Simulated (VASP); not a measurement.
# RaTe (P-6m2) in VASP: notebook

Runs on RaTe. Level: PBEsol. Tasks: single point.

All numbers are computed with VASP 6.6.1; they aren't measurements. Logs are shortened: lines on timing, memory, paths and dates and some standing lists are left out, and cuts for length are marked.

**1. The cell of the first run**

It takes space group P-6m2 (No. 187, hexagonal). The conventional cell has a = 5.283 Å, b = 5.283 Å, c = 4.702 Å, α = 90.00°, β = 90.00°, γ = 120.00°. Ra (site symmetry -6m2) has 6 Te at 3.85 Å and 8 Ra at 4.70 to 5.28 Å within 5.3 Å. Within 5.3 Å of Te (site symmetry -6m2) lie 6 Ra at 3.85 Å and 8 Te at 4.70 to 5.28 Å.

**2. Single point, PBEsol (56.82 Å³/atom)**

INCAR

```
ALGO = Normal
EDIFF = 1E-6
ENCUT = 500
GGA = PS
GGA_COMPAT = F
ISIF = 2
ISMEAR = 0
LASPH = T
LCHARG = T
LELF = T
LREAL = F
LVHAR = T
LWAVE = F
NBANDS = 15
NELM = 120
PREC = Accurate
SIGMA = 0.05
```

KPOINTS

```
k-points
0
Gamma
  4 4 4
```

POSCAR

```
RaTe
1.0
    5.2830875694      0.0000000000      0.0000000000
   -2.6415437847      4.5752880455      0.0000000000
    0.0000000000      0.0000000000      4.7017538464
Ra Te
1 1
Direct
    0.0000000000      0.0000000000      0.0000000000
    0.6666666667      0.3333333333      0.5000000000
```

Potentials or basis: VASP PAW PBE potentials, release 64 (Ra_sv, Te).

Started as:

```bash
cat potpaw_PBE.64/Ra_sv/POTCAR potpaw_PBE.64/Te/POTCAR > POTCAR
mpirun -np 1 vasp_std > vasp.out
```

OUTCAR:

```text
EDIFF = 1E-6
   ENCUT = 500
   GGA = PS
   ISIF = 2
   ISMEAR = 0
   LASPH = T
   LREAL = F
   NELM = 120
   PREC = Accurate

 ion  position               nearest neighbor table
   1  0.000  0.000  0.000-
   2  0.667  0.333  0.500-

  LATTYP: Found a hexagonal cell.
 ALAT       =     5.2830875694
 C/A-ratio  =     0.8899632619

  Lattice vectors:

 A1 = (   5.2830875694,   0.0000000000,   0.0000000000)
 A2 = (  -2.6415437847,   4.5752880455,   0.0000000000)
 A3 = (   0.0000000000,   0.0000000000,   4.7017538464)

Analysis of symmetry for initial positions (statically):
=====================================================================
 Subroutine PRICEL returns:
 Original cell was already a primitive cell.

 Routine SETGRP: Setting up the symmetry group for a
 hexagonal supercell.

 Subroutine GETGRP returns: Found 12 space group operations
 (whereof 12 operations were pure point group operations)
 out of a pool of 24 trial point group operations.

The static configuration has the point symmetry D_3h.

Analysis of symmetry for dynamics (positions and initial velocities):
=====================================================================
 Subroutine PRICEL returns:
 Original cell was already a primitive cell.

 Routine SETGRP: Setting up the symmetry group for a
 hexagonal supercell.

 Subroutine GETGRP returns: Found 12 space group operations
 (whereof 12 operations were pure point group operations)
 out of a pool of 24 trial point group operations.

The dynamic configuration has the point symmetry D_3h.

 Subroutine INISYM returns: Found 12 space group operations
 (whereof 12 operations are pure point group operations),
 and found     1 'primitive' translations

----------------------------------------------------------------------------------------

                                     Primitive cell

  volume of cell :     113.6491

  direct lattice vectors                    reciprocal lattice vectors
     5.283087569  0.000000000  0.000000000     0.189283253  0.109282737  0.000000000
    -2.641543785  4.575288045  0.000000000     0.000000000  0.218565474  0.000000000
     0.000000000  0.000000000  4.701753846     0.000000000  0.000000000  0.212686592

  length of vectors
     5.283087569  5.283087569  4.701753846     0.218565474  0.218565474  0.212686592

  position of ions in fractional coordinates (direct lattice)
     0.000000000  0.000000000  0.000000000
     0.666666667  0.333333333  0.500000000

[... 68 lines left out ...]
   NFREE  =      0    steps in history (QN), initial steepest desc. (CG)
   ISIF   =      2    stress and relaxation
   ISYM   =      2    0-nonsym 1-usesym 2-fastsym
   POTIM  = 0.5000    time-step for ionic-motion
   TEBEG  =    0.0;   TEEND  =   0.0 temperature during run
   PSTRESS=    0.0 pullay stress
   NELECT =      16.0000    total number of electrons
   NUPDOWN=      -1.0000    fix difference up-down
   EMIN   =  10.00;   EMAX   =-10.00  energy-range for DOS
[... 5 lines left out ...]
     AMIX     =   0.40;   BMIX     =  1.00
     AMIX_MAG =   1.60;   BMIX_MAG =  1.00
  volume/ion in A,a.u.               =      56.82       383.47
  Fermi-wavevector in a.u.,A,eV,Ry     =   0.851647  1.609379  9.868333  0.725302
  Thomas-Fermi vector in A             =   1.967812
   LORBIT       =      0    0 simple, 1 ext, 2 COOP (PROOUT), +10 PAW based schemes
   GGA     = PS    functional components
   LHFCALC =     F    Hartree Fock is set to
   AEXX    =    0.0000 exact exchange contribution
   IVDW    =     0    specifies the selected vdW correction
   LEPSILON=     F    determine dielectric tensor
   LRPA    =     F    only Hartree local field effects (RPA)
 non-spin polarized calculation
 Gauss-broadening in eV      SIGMA  =   0.05
  energy-cutoff  :      500.00
  volume of cell :      113.65
 maximum number of plane-waves:      2934
 NGX is ok and might be reduce to    40
   NGX = 19   NGY = 19   NGZ = 17

 number of electron      16.0000000 magnetization

 Free energy of the ion-electron system (eV)
  ---------------------------------------------------
  ext. energy  EPLUGINS =         0.00000000
  ---------------------------------------------------
  free energy    TOTEN  =        -7.85693746 eV

  energy without entropy =       -7.85693746  energy(sigma->0) =       -7.85693746

 E-fermi :   2.1176     XC(G=0):  -7.5569

 val. band max:        1.7990934604   @ k =   0.0000   0.0000   0.0000
 cond. band min:       2.9841268590   @ k =   0.0000   0.0000   0.0000
 fundamental gap:      1.1850333986
 Fermi energy:         2.1175914697

 k-point     1 :       0.0000    0.0000    0.0000
  band No.  band energies     occupation
      1     -28.0540      2.00000
      2      -9.6768      2.00000
      3      -9.6768      2.00000
      4      -9.5781      2.00000
      5      -7.5684      2.00000
      6       1.1955      2.00000
      7       1.1955      2.00000
      8       1.7991      2.00000
      9       2.9841      0.00000
     10       3.6928      0.00000
     11       6.1069      0.00000
     12       6.1069      0.00000
     13       6.7598      0.00000
     14       6.7598      0.00000
[... 185 lines left out ...]
      2      -9.8330      2.00000
      3      -9.7491      2.00000
      4      -9.6972      2.00000
      5      -7.2957      2.00000
      6       0.3586      2.00000
      7       0.4906      2.00000
      8       1.1997      2.00000
      9       4.2823      0.00000
     10       5.5793      0.00000
     11       6.0787      0.00000
     12       6.9628      0.00000
     13       7.0819      0.00000
     14       8.1780      0.00000
     15       8.1846      0.00000

------------------------ aborting loop because EDIFF is reached ----------------------------------------

  FORCE on cell =-STRESS in cart. coord.  units (eV):
  Direction    XX          YY          ZZ          XY          YZ          ZX
  --------------------------------------------------------------------------------------
  -------------------------------------------------------------------------------------
  Total       -2.7743509     -2.7743509     -2.6778756      0.0000000      0.0000000      0.0000000
  in kB      -39.1116223    -39.1116223    -37.7515550      0.0000000      0.0000000      0.0000000
  external PRESSURE =     -38.6582666 kB  Pullay stress =       0.0000000 kB

 VOLUME and BASIS-vectors are now :
 -----------------------------------------------------------------------------
  energy-cutoff  :      500.00
  volume of cell :      113.65
      direct lattice vectors                 reciprocal lattice vectors
     5.283087569  0.000000000  0.000000000     0.189283253  0.109282737  0.000000000
    -2.641543785  4.575288045  0.000000000     0.000000000  0.218565474  0.000000000
     0.000000000  0.000000000  4.701753846     0.000000000  0.000000000  0.212686592

 POSITION                                       TOTAL-FORCE (eV/Angst)
 -----------------------------------------------------------------------------------
      0.00000      0.00000      0.00000        -0.000000      0.000000      0.000000
      2.64154      1.52510      2.35088         0.000000      0.000000      0.000000
 -----------------------------------------------------------------------------------
    total drift:                               -0.000000      0.000000      0.000000

  FREE ENERGIE OF THE ION-ELECTRON SYSTEM (eV)
  ---------------------------------------------------
  free  energy   TOTEN  =        -7.8569374588 eV

  energy  without entropy=       -7.8569374588  energy(sigma->0) =       -7.85693746
```

Run time: 39 s. Hardware: 1 thread of Intel Xeon 8259CL, shared host; peak memory 0.24 GiB.

What came out:

```
Free energy            : -7.8569 eV
Pressure               : -3.9 GPa
Band gap on the k mesh : 1.19 eV
```

Stress tensor (GPa, compression positive):
```
-3.91  0.00  0.00
 0.00 -3.91  0.00
 0.00  0.00 -3.78
```

Caveat: the cell stands under tension; the PAW data sets were made with another functional, which shifts forces and pressure a little; spin-orbit coupling is left out, which moves the levels of the heavy elements.

**3. Single point, PBEsol**

This run uses another cell than the first one, of 58.42 Å³/atom.

INCAR

```
SYSTEM = RaTe
PREC = Accurate ; ENCUT = 500
EDIFF = 1E-6 ; ISMEAR = 0
SIGMA = 0.05 ; LREAL = .FALSE.
LASPH = .TRUE. ; NELM = 120
ALGO = Normal ; ISIF = 2
LWAVE = .FALSE. ; LCHARG = .FALSE.
GGA = PS ; NBANDS = 15
GGA_COMPAT = .FALSE.
```

KPOINTS

```
regular mesh
0
G
  4 4 4
  0 0 0
```

POSCAR

```
RaTe
1.0
    5.1706947674      0.0000000000      0.0000000000
   -2.5853473837      4.4779530238      0.0000000000
    0.0000000000      0.0000000000      5.0463419155
Ra Te
1 1
Direct
    0.0000000000      0.0000000000      0.0000000000
    0.6666666667      0.3333333333      0.5000000000
```

Potentials or basis: VASP PAW PBE potentials, release 64 (Ra_sv, Te).

Started as:

```bash
cat potpaw_PBE.64/Ra_sv/POTCAR potpaw_PBE.64/Te/POTCAR > POTCAR
mpirun -np 1 vasp_std > vasp.out
```

Wall time 40 s (1 thread of Intel Xeon 8259CL, shared host); peak memory 0.25 GiB.

The run converged. Its results:

| Property | Result |
| --- | --- |
| Free energy | -7.6983 eV |
| Pressure | -4.3 GPa |
| Band gap on the k mesh | 1.12 eV (least direct gap 1.18 eV) |

Stress tensor (GPa, compression positive):
```
-3.12  0.00  0.00
 0.00 -3.12  0.00
 0.00  0.00 -6.70
```

Levels at points of the mesh, in eV from the valence-band top:
```
           k point  band 4  band 5  band 6  band 7  band 8  band 9  band 10  band 11  band 12  band 13
(0.00, 0.00, 0.00)  -11.26   -9.04   -0.10   -0.10   -0.05    1.12     2.38     4.36     4.36     4.99
(0.50, 0.00, 0.00)  -11.24   -8.75   -1.50   -0.37   -0.08    2.19     3.73     4.50     4.76     4.83
(0.00, 0.00, 0.50)  -11.34   -8.66   -1.95    0.00    0.00    3.36     3.36     3.66     4.23     4.23
(0.50, 0.00, 0.50)  -11.37   -8.81   -1.13   -0.83   -0.43    2.42     3.90     5.00     5.46     5.96
```

Caveat: the cell stands under tension; the PAW data sets were made with another functional, which shifts forces and pressure a little; spin-orbit coupling is left out, which moves the levels of the heavy elements. A k mesh can miss the band edges.

**4. Single point, PBEsol**

This run uses another cell than the first one, of 58.42 Å³/atom.

INCAR

```
  PREC = Accurate
  ENCUT = 500
  EDIFF = 1E-6
  ISMEAR = 0
  SIGMA = 0.05
  LREAL = F
  LASPH = T
  NELM = 120
  ALGO = Normal
  ISIF = 2
  LWAVE = F
  LCHARG = T
  GGA = PS
  LELF = T
  LVHAR = T
  NBANDS = 15
  GGA_COMPAT = F
```

KPOINTS

```
Automatic mesh
0
Gamma
  4 4 4
```

POSCAR

```
RaTe
1.0
    5.3321308566      0.0000000000      0.0000000000
   -2.6660654283      4.6177607781      0.0000000000
    0.0000000000      0.0000000000      4.7454005702
Ra Te
1 1
Direct
    0.0000000000      0.0000000000      0.0000000000
    0.6666666667      0.3333333333      0.5000000000
```

Started as:

```bash
cat potpaw_PBE.64/Ra_sv/POTCAR potpaw_PBE.64/Te/POTCAR > POTCAR
mpirun -np 1 vasp_std > vasp.out
```

Run time: 37 s. Hardware: 1 thread of Intel Xeon 8259CL, shared host; peak memory 0.24 GiB.

It converged, with:

```
Free energy            : -7.7776 eV
Pressure               : -4.1 GPa
Band gap on the k mesh : 1.13 eV
```

Levels at points of the mesh, in eV from the valence-band top:
```csv
k point,band 4,band 5,band 6,band 7,band 8,band 9,band 10,band 11,band 12,band 13
"(0.00, 0.00, 0.00)",-11.44,-9.31,-0.57,-0.57,0.00,1.13,1.92,4.26,4.26,4.89
"(0.50, 0.00, 0.00)",-11.43,-9.02,-1.81,-0.48,-0.30,1.93,3.73,4.24,4.50,4.96
"(0.00, 0.00, 0.50)",-11.51,-8.90,-2.12,-0.44,-0.44,3.19,3.19,3.70,3.70,3.78
"(0.50, 0.00, 0.50)",-11.54,-9.06,-1.41,-1.03,-0.83,2.40,3.59,4.75,5.07,5.51
```

Caveat: the cell stands under tension; the PAW data sets were made with another functional, which shifts forces and pressure a little; spin-orbit coupling is left out, which moves the levels of the heavy elements.

**5. Single point, PBEsol (43.45 Å³/atom)**

This run uses another cell than the first one, of 43.45 Å³/atom.

INCAR

```
SYSTEM = RaTe
ALGO = Normal
EDIFF = 1E-6
ENCUT = 500
GGA = PS
GGA_COMPAT = .False.
ISIF = 2
ISMEAR = 0
LASPH = .True.
LCHARG = .False.
LREAL = .False.
LWAVE = .False.
NBANDS = 15
NELM = 120
PREC = Accurate
SIGMA = 0.05
```

KPOINTS

```
k-points
0
Gamma
  6 6 6
  0 0 0
```

POSCAR

```
RaTe
1.0
    4.7698555469      0.0000000000      0.0000000000
   -2.3849277734      4.1308160760      0.0000000000
    0.0000000000      0.0000000000      4.4101628068
Ra Te
1 1
Direct
    0.0000000000      0.0000000000      0.0000000000
    0.6666666667      0.3333333333      0.5000000000
```

Started as:

```bash
cat potpaw_PBE.64/Ra_sv/POTCAR potpaw_PBE.64/Te/POTCAR > POTCAR
mpirun -np 1 vasp_std > vasp.out
```

Run time: 57 s. Hardware: 1 thread of Intel Xeon 8259CL, shared host; peak memory 0.23 GiB.

It converged, with:

| Property | Result |
| --- | --- |
| Free energy | -8.1908 eV |
| Pressure | 1.3 GPa |
| Band gap on the k mesh | 1.38 eV |

Levels at points of the mesh, in eV from the valence-band top:
```tsv
k point	band 4	band 5	band 6	band 7	band 8	band 9	band 10	band 11	band 12	band 13
(0.00, 0.00, 0.00)	-10.78	-9.90	-0.75	-0.75	0.00	1.38	2.03	4.79	4.79	5.62
(0.50, 0.00, 0.00)	-10.70	-8.89	-2.41	-0.69	-0.45	1.62	4.72	4.98	5.21	5.42
(0.00, 0.00, 0.50)	-10.80	-8.56	-2.92	-0.62	-0.62	3.27	3.27	4.02	4.02	4.25
(0.50, 0.00, 0.50)	-10.88	-9.36	-1.81	-1.38	-1.25	2.64	4.26	6.09	6.14	6.86
```

Caveat: the PAW data sets were made with another functional, which shifts forces and pressure a little; spin-orbit coupling is left out, which moves the levels of the heavy elements. A k mesh can miss the band edges.

**6. Overview**

| cell | k mesh | gap on the mesh (eV) | pressure (GPa) |
| --- | --- | --- | --- |
| a = 5.283, b = 5.283, c = 4.702 Å, angles 90.0, 90.0, 120.0°, 2 atoms | 4 × 4 × 4 | 1.19 | -3.9 |
| a = 5.171, b = 5.171, c = 5.046 Å, angles 90.0, 90.0, 120.0°, 2 atoms | 4 × 4 × 4 | 1.12 | -4.3 |
| a = 5.332, b = 5.332, c = 4.745 Å, angles 90.0, 90.0, 120.0°, 2 atoms | 4 × 4 × 4 | 1.13 | -4.1 |
| a = 4.770, b = 4.770, c = 4.410 Å, angles 90.0, 90.0, 120.0°, 2 atoms | 6 × 6 × 6 | 1.38 | 1.3 |

Alike in all rows: task single point; level PBEsol; potentials or basis VASP PAW PBE potentials, release 64 (Ra_sv, Te); no spin polarisation; cutoff (eV) 500; smearing gaussian 0.05 eV.

Caveats: the PAW data sets were made with another functional, which shifts forces and pressure a little; spin-orbit coupling is left out, which moves the levels of the heavy elements; the cell stands under tension (at least some runs).

Total energies depend on the potentials used, so only differences within one code and one set of settings carry meaning.
